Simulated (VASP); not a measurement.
# P (Im-3m) in VASP: notebook, part 2 of 2

VASP 6.6.1. Earlier steps stand in the parts before.

## (3) Single point, LDA

This run uses another cell than the first one, of 16.75 Å³/atom.

Input file INCAR:

```
PREC = Accurate
ENCUT = 500
EDIFF = 1E-6
ISMEAR = 0
SIGMA = 0.1
LREAL = F
LASPH = T
NELM = 120
ALGO = Normal
ISIF = 2
LWAVE = F
LCHARG = T
GGA = CA
LELF = T
LVHAR = T
NBANDS = 8
GGA_COMPAT = F
```

Input file KPOINTS:

```
regular mesh
0
Gamma
  8 8 8
```

Input file POSCAR:

```
P
1.0
   -1.6117973500      1.6117973500      1.6117973500
    1.6117973500     -1.6117973500      1.6117973500
    1.6117973500      1.6117973500     -1.6117973500
P
1
Direct
    0.0000000000      0.0000000000      0.0000000000
```

Potentials or basis: VASP PAW LDA potentials, release 64 (P).

Launch:

```bash
> cat potpaw_LDA.64/P/POTCAR > POTCAR
> mpirun -np 1 vasp_std > vasp.out
```

OUTCAR:

```text
PREC = Accurate
   ENCUT = 500
   EDIFF = 1E-6
   ISMEAR = 0
   LREAL = F
   LASPH = T
   NELM = 120
   ISIF = 2
   GGA = CA

 ion  position               nearest neighbor table
   1  0.000  0.000  0.000-

  LATTYP: Found a body centered cubic cell.
 ALAT       =     3.2235947000

  Lattice vectors:

 A1 = (  -1.6117973500,   1.6117973500,   1.6117973500)
 A2 = (   1.6117973500,  -1.6117973500,   1.6117973500)
 A3 = (   1.6117973500,   1.6117973500,  -1.6117973500)

Analysis of symmetry for initial positions (statically):
=====================================================================
 Subroutine PRICEL returns:
 Original cell was already a primitive cell.

 Routine SETGRP: Setting up the symmetry group for a
 body centered cubic supercell.

 Subroutine GETGRP returns: Found 48 space group operations
 (whereof 48 operations were pure point group operations)
 out of a pool of 48 trial point group operations.

The static configuration has the point symmetry O_h .

Analysis of symmetry for dynamics (positions and initial velocities):
=====================================================================
 Subroutine PRICEL returns:
 Original cell was already a primitive cell.

 Routine SETGRP: Setting up the symmetry group for a
 body centered cubic supercell.

 Subroutine GETGRP returns: Found 48 space group operations
 (whereof 48 operations were pure point group operations)
 out of a pool of 48 trial point group operations.

The dynamic configuration has the point symmetry O_h .

 Subroutine INISYM returns: Found 48 space group operations
 (whereof 48 operations are pure point group operations),
 and found     1 'primitive' translations

----------------------------------------------------------------------------------------

                                     Primitive cell

  volume of cell :      16.7491
[... 107 lines left out ...]
     AMIX_MAG =   1.60;   BMIX_MAG =  1.00
  volume/ion in A,a.u.               =      16.75       113.03
  Fermi-wavevector in a.u.,A,eV,Ry     =   1.094127  2.067600 16.287723  1.197114
  Thomas-Fermi vector in A             =   2.230426
   LORBIT       =      0    0 simple, 1 ext, 2 COOP (PROOUT), +10 PAW based schemes
   GGA     = CA    functional components
   LHFCALC =     F    Hartree Fock is set to
   AEXX    =    0.0000 exact exchange contribution
   IVDW    =     0    specifies the selected vdW correction
   LEPSILON=     F    determine dielectric tensor
   LRPA    =     F    only Hartree local field effects (RPA)
 non-spin polarized calculation
 Gauss-broadening in eV      SIGMA  =   0.10
  energy-cutoff  :      500.00
  volume of cell :       16.75
 maximum number of plane-waves:       436
   NGX = 11   NGY = 11   NGZ = 11

 number of electron       5.0000002 magnetization

 Free energy of the ion-electron system (eV)
  ---------------------------------------------------
  ext. energy  EPLUGINS =         0.00000000
  ---------------------------------------------------
  free energy    TOTEN  =        -5.28038178 eV

  energy without entropy =       -5.27786685  energy(sigma->0) =       -5.27912431

 E-fermi :   7.6339     XC(G=0): -10.9502

 val. band max:        7.6113878434   @ k =  -0.2500   0.2500   0.1250
 cond. band min:       7.9990771170   @ k =   0.3750   0.1250   0.0000
 fundamental gap:      0.3876892736
 Fermi energy:         7.6339279059

 k-point     1 :       0.0000    0.0000    0.0000
  band No.  band energies     occupation
      1      -7.0956      2.00000
      2      13.3594      0.00000
      3      13.3594      0.00000
      4      13.3594      0.00000
      5      19.3221      0.00000
      6      19.3221      0.00000
      7      19.3221      0.00000
      8      22.8225      0.00000
[... 243 lines left out ...]
 k-point    24 :      -0.3750    0.3750    0.2500
  band No.  band energies     occupation
      1      -2.0002      2.00000
      2       4.7923      2.00000
      3       7.2880      2.00000
      4       8.5086      0.00000
      5      13.8482      0.00000
      6      18.8919      0.00000
      7      21.4169      0.00000
      8      23.2336      0.00000

 [... further k-points ...]

------------------------ aborting loop because EDIFF is reached ----------------------------------------

  FORCE on cell =-STRESS in cart. coord.  units (eV):
  Direction    XX          YY          ZZ          XY          YZ          ZX
  --------------------------------------------------------------------------------------
  -------------------------------------------------------------------------------------
  Total       -1.6859389     -1.6859389     -1.6859389      0.0000000     -0.0000000      0.0000000
  in kB     -161.2727975   -161.2727975   -161.2727975      0.0000000     -0.0000000      0.0000000
  external PRESSURE =    -161.2727975 kB  Pullay stress =       0.0000000 kB

 VOLUME and BASIS-vectors are now :
 -----------------------------------------------------------------------------
  energy-cutoff  :      500.00
  volume of cell :       16.75
      direct lattice vectors                 reciprocal lattice vectors
    -1.611797350  1.611797350  1.611797350     0.000000000  0.310212695  0.310212695
     1.611797350 -1.611797350  1.611797350     0.310212695  0.000000000  0.310212695
     1.611797350  1.611797350 -1.611797350     0.310212695  0.310212695  0.000000000

 POSITION                                       TOTAL-FORCE (eV/Angst)
 -----------------------------------------------------------------------------------
      0.00000      0.00000      0.00000         0.000000      0.000000     -0.000000
 -----------------------------------------------------------------------------------
    total drift:                                0.000000      0.000000     -0.000000

  FREE ENERGIE OF THE ION-ELECTRON SYSTEM (eV)
  ---------------------------------------------------
  free  energy   TOTEN  =        -5.2803817754 eV

  energy  without entropy=       -5.2778668487  energy(sigma->0) =       -5.27912431
```

Run time: 2.6 s. Hardware: 1 thread of Intel Xeon 8481C, shared host; peak memory 0.11 GiB.

Results:

```
Free energy            : -5.2804 eV
Pressure               : -16.1 GPa
Band gap on the k mesh : zero (an odd number of electrons rules out a gap without spin polarisation)
```

Caveat: the cell stands under tension; an odd number of electrons without spin polarisation forces a metal; a magnetic or distorted state may lie lower.

## (4) Single point, LDA

This run uses another cell than the first one, of 7.66 Å³/atom.

Input file INCAR:

```
SYSTEM = P
PREC     = Accurate       ! precision mode
ENCUT    = 500            ! plane-wave cutoff, eV
EDIFF    = 1E-6           ! SCF threshold, eV
ISMEAR   = 0              ! smearing method
SIGMA    = 0.1            ! smearing width, eV
LREAL    = .False.        ! projectors in reciprocal space
LASPH    = .True.         ! aspherical terms in the spheres
NELM     = 120            ! most SCF steps
ALGO     = Normal         ! electronic algorithm
ISIF     = 2              ! what is computed and relaxed
LWAVE    = .False.        ! write WAVECAR
LCHARG   = .False.        ! write CHGCAR
NBANDS   = 8              ! bands
GGA_COMPAT= .False.
```

Input file KPOINTS:

```
Automatic mesh
0
Gamma
  24 24 24
  0 0 0
```

Input file POSCAR:

```
P
1.0
   -1.2416913951      1.2416913951      1.2416913951
    1.2416913951     -1.2416913951      1.2416913951
    1.2416913951      1.2416913951     -1.2416913951
P
1
Direct
    0.0000000000      0.0000000000      0.0000000000
```

Launch:

```bash
> cat potpaw_LDA.64/P/POTCAR > POTCAR
> mpirun -np 1 vasp_std > vasp.out
```

Run time: 9.5 s. Hardware: 1 thread of Intel Xeon 8481C, shared host; peak memory 0.12 GiB.

It converged, with:

- Free energy: -3.2420 eV
- Pressure: 197.5 GPa
- Band gap on the k mesh: zero (an odd number of electrons rules out a gap without spin polarisation)

Levels at points of the mesh, in eV from the Fermi level:
| k point | band 1 | band 2 | band 3 | band 4 | band 5 | band 6 | band 7 |
| --- | --- | --- | --- | --- | --- | --- | --- |
| (0.00, 0.00, 0.00) | -24.69 | 13.84 | 13.84 | 13.84 | 15.59 | 15.59 | 15.59 |
| (0.50, 0.00, 0.00) | -13.96 | -12.89 | 5.53 | 6.24 | 9.21 | 11.93 | 26.03 |
| (0.50, 0.50, 0.50) | -4.27 | -4.27 | -4.27 | -1.75 | -1.75 | 2.80 | 33.18 |

Caveat: the cell stands under pressure; an odd number of electrons without spin polarisation forces a metal; a magnetic or distorted state may lie lower.

## (5) Overview

| cell | k mesh | gap on the mesh (eV) | pressure (GPa) |
| --- | --- | --- | --- |
| a = 2.073 Å, angles 109.5°, 1 atom | 24 × 24 × 24 | none | 295.6 |
| a = 2.792 Å, angles 109.5°, 1 atom | 8 × 8 × 8 | none | -16.1 |
| a = 2.151 Å, angles 109.5°, 1 atom | 24 × 24 × 24 | none | 197.5 |

Alike in all rows: task single point; level LDA; potentials or basis VASP PAW LDA potentials, release 64 (P); no spin polarisation; cutoff (eV) 500; smearing gaussian 0.1 eV.

Caveats: an odd number of electrons without spin polarisation forces a metal; a magnetic or distorted state may lie lower; the cell stands under pressure (at least some runs); the cell stands under tension (at least some runs).

Total energies depend on the potentials used, so only differences within one code and one set of settings carry meaning.

The gap in the log of VASP goes by the Fermi energy; the results here count the filled bands.